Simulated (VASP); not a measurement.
Input of a VASP 6.6.1 run:

The input INCAR:

```
SYSTEM = Al15ZnHO24
PREC = Accurate
ENCUT = 520
EDIFF = 1E-6
ISMEAR = -1
SIGMA = 0.01
LREAL = Auto
LASPH = .True.
NELM = 120
ALGO = Normal
ISIF = 2
LWAVE = .False.
LCHARG = .True.
GGA = PE
LELF = .True.
LVHAR = .True.
NELECT = 201.0
NBANDS = 127
GGA_COMPAT = .False.
```

Contents of KPOINTS:

```
Automatic mesh
0
Gamma
  1 1 1
  0.25 0.25 0.25
```

File POSCAR:

```
Al15ZnHO24
1.0
    2.4039417600      1.3879164200      4.3742070900
   -4.8078835200      2.7758328500      8.7484141900
    0.0000000000     -5.5516656900      8.7484141900
Al Zn O H
15 1 24 1
Direct
    0.6794452276      0.3337056095      0.3196934135
    0.1455542425      0.0740411853      0.0775298103
    0.3563765732      0.1743412849      0.1734998052
    0.6498583933      0.3213687766      0.8286596744
    0.8510078019      0.4246303237      0.9312150663
    0.1337484327      0.0591412356      0.5913706728
    0.3595896112      0.1668809004      0.6855177101
    0.6446057621      0.8273774945      0.3290296414
    0.8593180814      0.9250123285      0.4299375141
    0.1543828386      0.5736426428      0.0752557236
    0.3488367366      0.6807101327      0.1778255540
    0.6496725542      0.8193280190      0.8295605432
    0.8468086362      0.9229709407      0.9349815070
    0.1433135414      0.5730536077      0.5778528921
    0.3528049193      0.6723373238      0.6821560480
    0.8483968069      0.4373230389      0.4342162998
    0.4368625030      0.0354366122      0.3798515398
    0.9439710136      0.1272624758      0.2811632197
    0.0725133009      0.3747737130      0.2143301964
    0.7531389709      0.2208420006      0.0292428241
    0.2922290251      0.2707818981      0.4568216520
    0.5597014857      0.4726812805      0.1275954723
    0.4465010609      0.0240834043      0.8813391195
    0.9481650300      0.1235649260      0.7774300124
    0.0597724067      0.3712036329      0.7183344087
    0.7542754730      0.2123422897      0.5333934387
    0.2524178340      0.2752170574      0.9731643984
    0.5282611228      0.4734593063      0.6419675178
    0.4213342914      0.5298170900      0.3783322170
    0.9448817314      0.6404191382      0.2679850851
    0.0524243924      0.8785479222      0.2268719441
    0.7499788341      0.7205026272      0.0337629450
    0.2515904995      0.7778870471      0.4762144581
    0.5551879890      0.9729567401      0.1298867320
    0.4491617953      0.5266056134      0.8785778433
    0.9392760193      0.6225975481      0.7829299501
    0.0530195863      0.8669639973      0.7313628669
    0.7464743510      0.7232202009      0.5309446512
    0.2493140409      0.7793192751      0.9740561893
    0.5544420536      0.9684946117      0.6307097817
    0.3848773280      0.2120779918      0.3804876232
```

Potentials or basis: VASP PAW PBE potentials, release 64 (Al, Zn, O, H).

Run with:

```sh
$ cat potpaw_PBE.64/Al/POTCAR potpaw_PBE.64/Zn/POTCAR potpaw_PBE.64/O/POTCAR potpaw_PBE.64/H/POTCAR > POTCAR
$ mpirun -np 1 vasp_std > vasp.out
```

What does it give for the largest force?

0.095 eV/Å.

Forces in eV/Å, atoms in the order of the input:
```
Al  -0.009 -0.005  0.001
Al   0.000  0.001 -0.008
Al   0.001 -0.001  0.014
Al  -0.001  0.000 -0.011
Al   0.002  0.005  0.006
Al  -0.007  0.000 -0.011
Al  -0.012  0.014  0.003
Al   0.005 -0.002 -0.012
Al   0.003 -0.003  0.007
Al   0.000 -0.007 -0.007
Al   0.000  0.004  0.007
Al   0.004  0.001 -0.011
Al   0.001 -0.001  0.009
Al   0.002 -0.001 -0.004
Al   0.001 -0.001  0.005
Zn   0.013  0.001 -0.014
O    0.004  0.003  0.000
O   -0.005 -0.005 -0.002
O    0.011  0.024 -0.011
O    0.006 -0.003  0.003
O    0.017 -0.034  0.082
O    0.004 -0.006  0.001
O   -0.003  0.000  0.002
O   -0.001 -0.006  0.001
O    0.005 -0.002 -0.001
O    0.017 -0.016 -0.018
O   -0.003 -0.003 -0.004
O   -0.033 -0.060  0.029
O   -0.026 -0.005 -0.015
O   -0.032  0.061  0.030
O    0.002  0.005  0.001
O    0.000  0.000  0.003
O   -0.005  0.002  0.001
O    0.004  0.001 -0.003
O   -0.004 -0.002  0.001
O   -0.004  0.001  0.001
O    0.000 -0.002 -0.002
O   -0.001 -0.001  0.002
O   -0.002  0.005  0.004
O    0.001  0.000 -0.001
H    0.045  0.037 -0.075
```

Caveat: the k points lie up to 1.22 Å⁻¹ apart, too coarse for converged energies and pressures of a metal; the cell carries a net charge on a neutralising background, which shifts energy and pressure; an odd number of electrons without spin polarisation forces a metal; a magnetic or distorted state may lie lower.

Run time: the PBE single point behind this (41 atoms in its input) needed 6.8 min of wall time on one MPI rank of Intel Xeon (Emerald Rapids). The host was shared with other jobs.
